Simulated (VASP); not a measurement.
# MnB7N8 (F-43m) in VASP: single point with PBEsol+U

Aim: the single point of MnB7N8 with PBEsol+U.

Program: VASP 6.6.1. These are calculated values, not measurements. Logs are shortened: lines on timing, memory, paths and dates and some standing lists are left out, and cuts for length are marked.

**1. The cell of the first run**

It takes space group F-43m (No. 216, cubic). Conventional cell: a = 7.230 Å, b = 7.230 Å, c = 7.230 Å, α = 90.00°, β = 90.00°, γ = 90.00°. Mn (site symmetry -43m) has 4 N at 1.71 Å within 2.3 Å. Within 2.0 Å of B (site symmetry 2mm) lie 4 N at 1.51 to 1.58 Å. Within 2.1 Å of B (site symmetry -43m) lie 4 N at 1.56 Å. N (site symmetry 3m) has 3 B at 1.51 Å and 1 Mn at 1.71 Å within 2.0 Å. N (site symmetry 3m) has 4 B at 1.56 to 1.58 Å within 2.1 Å.

**2. Single point, PBEsol+U, collinear spin, ferromagnetic start**

INCAR reads:

```
SYSTEM = MnB7N8
  PREC = Accurate
  ENCUT = 600
  EDIFF = 1E-6
  ISMEAR = 0
  SIGMA = 0.05
  LREAL = .FALSE.
  LASPH = .TRUE.
  NELM = 200
  ALGO = Normal
  ISIF = 2
  LWAVE = .FALSE.
  LCHARG = .FALSE.
  ISPIN = 2
  MAGMOM = 4 0 0 0 0 0 0 0 0 0 0 0 0 0 0 0
  LORBIT = 11
  LMAXMIX = 4
  LDAU = .TRUE.
  LDAUTYPE = 2
  LDAUL = 2 -1 -1
  LDAUU = 3.5 0 0
  LDAUJ = 0 0 0
  LDAUPRINT = 1
  GGA = PS
  NBANDS = 55
  GGA_COMPAT = .FALSE.
```

KPOINTS reads:

```
regular mesh
0
G
  4 4 4
  0 0 0
```

POSCAR reads:

```
MnB7N8
1.0
    0.0000000000      3.6150000000      3.6150000000
    3.6150000000      0.0000000000      3.6150000000
    3.6150000000      3.6150000000      0.0000000000
Mn B N
1 7 8
Direct
    0.0000000000      0.0000000000      0.0000000000
    0.0021479947      0.0021479947      0.4978520053
    0.0021479947      0.4978520053      0.0021479947
    0.0021479947      0.4978520053      0.4978520053
    0.4978520053      0.0021479947      0.0021479947
    0.4978520053      0.0021479947      0.4978520053
    0.4978520053      0.4978520053      0.0021479947
    0.5000000000      0.5000000000      0.5000000000
    0.1369165872      0.1369165872      0.1369165872
    0.1369165872      0.1369165872      0.5892502384
    0.1369165872      0.5892502384      0.1369165872
    0.1262072466      0.6245975845      0.6245975845
    0.5892502384      0.1369165872      0.1369165872
    0.6245975845      0.1262072466      0.6245975845
    0.6245975845      0.6245975845      0.1262072466
    0.6245975845      0.6245975845      0.6245975845
```

Potentials or basis: VASP PAW PBE potentials, release 64 (Mn_pv, B, N).

Started as:

```sh
cat potpaw_PBE.64/Mn_pv/POTCAR potpaw_PBE.64/B/POTCAR potpaw_PBE.64/N/POTCAR > POTCAR
mpirun -np 1 vasp_std > vasp.out
```

OUTCAR:

```text
SYSTEM = MnB7N8
   PREC = Accurate
   ENCUT = 600
   EDIFF = 1E-6
   ISMEAR = 0
   LREAL = .FALSE.
   LASPH = .TRUE.
   NELM = 200
   ISIF = 2
   ISPIN = 2
   LORBIT = 11
   GGA = PS

 ion  position               nearest neighbor table
   1  0.000  0.000  0.000-   9 1.71  10 1.71  11 1.71  13 1.71   3 2.56   5 2.56   2 2.56   2 2.56
                             4 2.56   6 2.56   3 2.56   4 2.56   7 2.56   5 2.56   6 2.56   7 2.56
   2  0.002  0.002  0.498-  10 1.51   9 1.51  12 1.58  14 1.58   1 2.56   1 2.56
   3  0.002  0.498  0.002-  11 1.51   9 1.51  15 1.58  12 1.58   1 2.56   1 2.56
   4  0.002  0.498  0.498-  10 1.51  11 1.51  16 1.58  12 1.58   1 2.56   1 2.56
   5  0.498  0.002  0.002-  13 1.51   9 1.51  15 1.58  14 1.58   1 2.56   1 2.56
   6  0.498  0.002  0.498-  10 1.51  13 1.51  16 1.58  14 1.58   1 2.56   1 2.56
   7  0.498  0.498  0.002-  11 1.51  13 1.51  16 1.58  15 1.58   1 2.56   1 2.56
   8  0.500  0.500  0.500-  12 1.56  14 1.56  15 1.56  16 1.56
   9  0.137  0.137  0.137-   2 1.51   3 1.51   5 1.51   1 1.71
  10  0.137  0.137  0.589-   2 1.51   4 1.51   6 1.51   1 1.71
  11  0.137  0.589  0.137-   3 1.51   4 1.51   7 1.51   1 1.71
  12  0.126  0.625  0.625-   8 1.56   3 1.58   2 1.58   4 1.58
  13  0.589  0.137  0.137-   5 1.51   6 1.51   7 1.51   1 1.71
  14  0.625  0.126  0.625-   8 1.56   5 1.58   2 1.58   6 1.58
  15  0.625  0.625  0.126-   8 1.56   5 1.58   3 1.58   7 1.58
  16  0.625  0.625  0.625-   8 1.56   6 1.58   7 1.58   4 1.58

  LATTYP: Found a face centered cubic cell.
 ALAT       =     7.2300000000

  Lattice vectors:

 A1 = (   0.0000000000,   3.6150000000,   3.6150000000)
 A2 = (   3.6150000000,   0.0000000000,   3.6150000000)
 A3 = (   3.6150000000,   3.6150000000,   0.0000000000)

Analysis of symmetry for initial positions (statically):
=====================================================================
 Subroutine PRICEL returns:
 Original cell was already a primitive cell.

 Routine SETGRP: Setting up the symmetry group for a
 face centered cubic supercell.

 Subroutine GETGRP returns: Found 24 space group operations
 (whereof 24 operations were pure point group operations)
 out of a pool of 48 trial point group operations.

The static configuration has the point symmetry T_d .

Analysis of symmetry for dynamics (positions and initial velocities):
=====================================================================
 Subroutine PRICEL returns:
 Original cell was already a primitive cell.

 Routine SETGRP: Setting up the symmetry group for a
 face centered cubic supercell.

 Subroutine GETGRP returns: Found 24 space group operations
 (whereof 24 operations were pure point group operations)
 out of a pool of 48 trial point group operations.

The dynamic configuration has the point symmetry T_d .

Analysis of structural, dynamic, and magnetic symmetry:
=====================================================================
 Subroutine PRICEL returns:
 Original cell was already a primitive cell.

 Routine SETGRP: Setting up the symmetry group for a
 face centered cubic supercell.

 Subroutine GETGRP returns: Found 24 space group operations
 (whereof 24 operations were pure point group operations)
 out of a pool of 48 trial point group operations.

The overall configuration has the point symmetry T_d .

 Subroutine INISYM returns: Found 24 space group operations
 (whereof 24 operations are pure point group operations),
 and found     1 'primitive' translations

----------------------------------------------------------------------------------------

                                     Primitive cell

  volume of cell :      94.4833

  direct lattice vectors                    reciprocal lattice vectors
     0.000000000  3.615000000  3.615000000    -0.138312586  0.138312586  0.138312586
     3.615000000  0.000000000  3.615000000     0.138312586 -0.138312586  0.138312586
     3.615000000  3.615000000  0.000000000     0.138312586  0.138312586 -0.138312586

[... 128 lines left out ...]
   LRPA    =     F    only Hartree local field effects (RPA)
 spin polarized calculation
 Gauss-broadening in eV      SIGMA  =   0.05
  energy-cutoff  :      600.00
  volume of cell :       94.48
 maximum number of plane-waves:      3178
 NGX is ok and might be reduce to    42

atom =   1  type =  1  l = 2

 onsite density matrix

spin component  1

  0.8419 -0.0000  0.0000  0.0000 -0.0000
 -0.0000  0.8419 -0.0000  0.0000 -0.0000
  0.0000 -0.0000  0.9496 -0.0000 -0.0000
  0.0000  0.0000 -0.0000  0.8419  0.0000
 -0.0000 -0.0000 -0.0000  0.0000  0.9496

spin component  2

  0.3340  0.0000 -0.0000 -0.0000  0.0000
  0.0000  0.3340  0.0000 -0.0000  0.0000
 -0.0000  0.0000  0.0782  0.0000 -0.0000
 -0.0000 -0.0000  0.0000  0.3340 -0.0000
  0.0000  0.0000 -0.0000 -0.0000  0.0782

 occupancies and eigenvectors

  o =  0.0782  v =  0.0000  0.0000  0.0000  0.0000  0.0000  0.0000 -0.0000  0.9879 -0.0000  0.1548      0.0000  0.0000  0.0000  0.0000  0.0000  0.0000  0.0000  0.0000  0.0000  0.0000
  o =  0.0782  v =  0.0000  0.0000  0.0000  0.0000  0.0000  0.0000 -0.0000 -0.1548  0.0000  0.9879      0.0000  0.0000  0.0000  0.0000  0.0000  0.0000  0.0000  0.0000  0.0000  0.0000
  o =  0.3340  v =  0.0000  0.0000  0.0000  0.0000  0.0000  0.0000  0.0326 -0.0000  0.9995 -0.0000      0.0000  0.0000  0.0000  0.0000  0.0000  0.0000  0.0000  0.0000  0.0000  0.0000
  o =  0.3340  v =  0.0000  0.0000  0.0000  0.0000  0.0000  1.0000  0.0000  0.0000  0.0000  0.0000      0.0000  0.0000  0.0000  0.0000  0.0000  0.0000  0.0000  0.0000  0.0000  0.0000
  o =  0.3340  v =  0.0000  0.0000  0.0000  0.0000  0.0000  0.0000  0.9995 -0.0000 -0.0326  0.0000      0.0000  0.0000  0.0000  0.0000  0.0000  0.0000  0.0000  0.0000  0.0000  0.0000
  o =  0.8419  v =  1.0000  0.0000  0.0000  0.0000  0.0000  0.0000  0.0000  0.0000  0.0000  0.0000      0.0000  0.0000  0.0000  0.0000  0.0000  0.0000  0.0000  0.0000  0.0000  0.0000
  o =  0.8419  v =  0.0000  0.3899  0.0000  0.9209 -0.0000  0.0000  0.0000  0.0000  0.0000  0.0000      0.0000  0.0000  0.0000  0.0000  0.0000  0.0000  0.0000  0.0000  0.0000  0.0000
  o =  0.8419  v =  0.0000  0.9209  0.0000 -0.3899  0.0000  0.0000  0.0000  0.0000  0.0000  0.0000      0.0000  0.0000  0.0000  0.0000  0.0000  0.0000  0.0000  0.0000  0.0000  0.0000
  o =  0.9496  v =  0.0000  0.0000 -0.8390 -0.0000 -0.5442  0.0000  0.0000  0.0000  0.0000  0.0000      0.0000  0.0000  0.0000  0.0000  0.0000  0.0000  0.0000  0.0000  0.0000  0.0000
  o =  0.9496  v =  0.0000  0.0000  0.5442 -0.0000 -0.8390  0.0000  0.0000  0.0000  0.0000  0.0000      0.0000  0.0000  0.0000  0.0000  0.0000  0.0000  0.0000  0.0000  0.0000  0.0000

 number of electron      74.0000002 magnetization       4.0002638

 Free energy of the ion-electron system (eV)
  ---------------------------------------------------
  ext. energy  EPLUGINS =         0.00000000
  ---------------------------------------------------
  free energy    TOTEN  =      -138.43064735 eV

  energy without entropy =     -138.42538705  energy(sigma->0) =     -138.42801720

 E-fermi :  11.0111     XC(G=0): -13.3757

 val. band max:       10.9706522158   @ k =   0.0000   0.0000   0.0000
 cond. band min:      11.0248089751   @ k =   0.5000   0.2500   0.0000
 fundamental gap:      0.0541567593
 Fermi energy:        11.0110805547

 spin component 1

 k-point     1 :       0.0000    0.0000    0.0000
  band No.  band energies     occupation
      1     -39.6829      1.00000
      2     -39.6829      1.00000
      3     -39.6829      1.00000
      4     -12.1636      1.00000
      5      -8.0777      1.00000
      6      -7.9178      1.00000
[... 405 lines left out ...]
     48      18.2229      0.00000
     49      19.5759      0.00000
 Fermi energy:        11.0110805547

 spin component 2

 k-point     1 :       0.0000    0.0000    0.0000
  band No.  band energies     occupation
      1     -36.1474      1.00000
      2     -36.1474      1.00000
      3     -36.1474      1.00000
      4     -12.0715      1.00000
      5      -8.0119      1.00000
      6      -7.7856      1.00000
[... 405 lines left out ...]
     48      18.7045      0.00000
     49      19.7314      0.00000
 [bands above 49 left out]

------------------------ aborting loop because EDIFF is reached ----------------------------------------

  FORCE on cell =-STRESS in cart. coord.  units (eV):
  Direction    XX          YY          ZZ          XY          YZ          ZX
  --------------------------------------------------------------------------------------
  -------------------------------------------------------------------------------------
  Total       25.9991604     25.9991604     25.9991604      0.0000000     -0.0000000      0.0000000
  in kB      440.8745254    440.8745254    440.8745254      0.0000000     -0.0000000      0.0000000
  external PRESSURE =     440.8745254 kB  Pullay stress =       0.0000000 kB

 VOLUME and BASIS-vectors are now :
 -----------------------------------------------------------------------------
  energy-cutoff  :      600.00
  volume of cell :       94.48
      direct lattice vectors                 reciprocal lattice vectors
     0.000000000  3.615000000  3.615000000    -0.138312586  0.138312586  0.138312586
     3.615000000  0.000000000  3.615000000     0.138312586 -0.138312586  0.138312586
     3.615000000  3.615000000  0.000000000     0.138312586  0.138312586 -0.138312586

 POSITION                                       TOTAL-FORCE (eV/Angst)
 -----------------------------------------------------------------------------------
      0.00000      0.00000      0.00000         0.000000      0.000000      0.000000
      1.80750      1.80750      0.01553         0.000000      0.000000     -0.144730
      1.80750      0.01553      1.80750         0.000000     -0.144730      0.000000
      3.59947      1.80750      1.80750         0.144730      0.000000      0.000000
      0.01553      1.80750      1.80750        -0.144730      0.000000      0.000000
      1.80750      3.59947      1.80750         0.000000      0.144730      0.000000
[... 8 lines left out ...]
      2.71416      2.71416      4.51584         0.020186      0.020186     -0.020186
      4.51584      4.51584      4.51584        -0.020186     -0.020186     -0.020186
 -----------------------------------------------------------------------------------
    total drift:                               -0.000003     -0.000003     -0.000002

  FREE ENERGIE OF THE ION-ELECTRON SYSTEM (eV)
  ---------------------------------------------------
  free  energy   TOTEN  =      -138.4306473510 eV

  energy  without entropy=     -138.4253870471  energy(sigma->0) =     -138.42801720

 total charge

# of ion       s       p       d       tot
------------------------------------------
    1        0.560   6.719   5.530  12.809
    2        0.686   1.413   0.000   2.099
    3        0.686   1.413   0.000   2.099
    4        0.686   1.413   0.000   2.099
    5        0.686   1.413   0.000   2.099
    6        0.686   1.413   0.000   2.099
[... 8 lines left out ...]
   15        1.206   2.730   0.000   3.936
   16        1.206   2.730   0.000   3.936
--------------------------------------------------
tot         15.124  38.737   5.530  59.390

 magnetization (x)

# of ion       s       p       d       tot
------------------------------------------
    1        0.021   0.135   3.262   3.418
    2        0.007   0.017   0.000   0.024
    3        0.007   0.017   0.000   0.024
    4        0.007   0.017   0.000   0.024
    5        0.007   0.017   0.000   0.024
    6        0.007   0.017   0.000   0.024
[... 8 lines left out ...]
   15        0.002   0.006   0.000   0.008
   16        0.002   0.006   0.000   0.008
--------------------------------------------------
tot          0.078   0.272   3.262   3.612
```

It took 3 min on 1 thread of Intel Xeon (Emerald Rapids), shared host; peak memory 0.35 GiB.

What came out:

```
Free energy                                           : -138.4306 eV
Pressure                                              : 44.1 GPa
Largest force                                         : 2.095 eV/Å
Band gap on the k mesh                                : zero (filled and empty bands overlap)
Net moment                                            : 4.00 μB per cell
Site moments                                          : Mn +3.42; B +0.02, +0.00 (each value once); N +0.00, +0.01 (each value once) μB
Valence electrons inside the program's atomic spheres : Mn 12.81; B 2.10, 2.05 (each value once); N 4.05, 3.94 (each value once)
```

Forces on the atoms (eV/Å):
```
Mn   0.000  0.000  0.000
B    0.000  0.000 -0.145
B    0.000 -0.145  0.000
B    0.145  0.000  0.000
B   -0.145  0.000  0.000
B    0.000  0.145  0.000
B    0.000  0.000  0.145
B    0.000  0.000  0.000
N    1.209  1.209  1.209
N   -1.209 -1.209  1.209
N   -1.209  1.209 -1.209
N   -0.020  0.020  0.020
N    1.209 -1.209 -1.209
N    0.020 -0.020  0.020
N    0.020  0.020 -0.020
N   -0.020 -0.020 -0.020
```

Eigenvalues of the final occupation matrices:
| site | spin | trace | eigenvalues |
| --- | --- | --- | --- |
| site 1 d | 1 | 4.42 | 0.84 0.84 0.84 0.95 0.95 |
| site 1 d | 2 | 1.16 | 0.08 0.08 0.33 0.33 0.33 |

Caveat: the k points lie up to 0.38 Å⁻¹ apart; the PAW data sets were made with another functional, which shifts forces and pressure a little; a cell with one magnetic atom can't hold antiferromagnetic order, which such compounds often take. The state reached can hang on the start; a lower one may exist.

The gap in the log of VASP goes by the Fermi energy; the results here count the filled bands.